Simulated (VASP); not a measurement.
CaPd:

```
CELL_PARAMETERS angstrom
3.50569 0.00000 0.00000
0.00000 3.50569 0.00000
0.00000 0.00000 3.50569
ATOMIC_POSITIONS crystal
Ca 0.00000 0.00000 0.00000
Pd 0.50000 0.50000 0.50000
```

Base run:

* Program: VASP 6.6.1
* Functional: LDA
* Potentials or basis: VASP PAW LDA potentials, release 64 (Ca_sv, Pd)
* Cutoff: 500 eV
* k mesh: 9 × 9 × 9
* Occupations: fermi-dirac, width 0.1 eV
* Spin: collinear spin
* Starting moments: [0.0, 0.2] μB
* Fixed moment: 0.2 μB

Its results: pressure -4.7 GPa; site moments Ca +0.03; Pd +0.10 μB.

Q: The run is repeated on the same cell with these changes: fixed moment from 0.2 μB to 0.75 μB; moments at the start from [0.0, 0.2] to [0.0, 0.75]. What comes out?

A: Pressure -4.3 GPa; site moments Ca +0.11; Pd +0.33 μB.

Caveats: the cell stands under tension; the total moment is fixed, so each spin has its own Fermi level and the state may be an excited one.

Timing: of two timed runs behind this (LDA single point; inputs of 2 atoms), the shorter took 33 s of wall time and the longer 49 s, on one MPI rank of Intel Xeon (Emerald Rapids). Launch command: `mpirun -np 1 vasp_std > vasp.out`. The hosts were shared, so the times are rough.
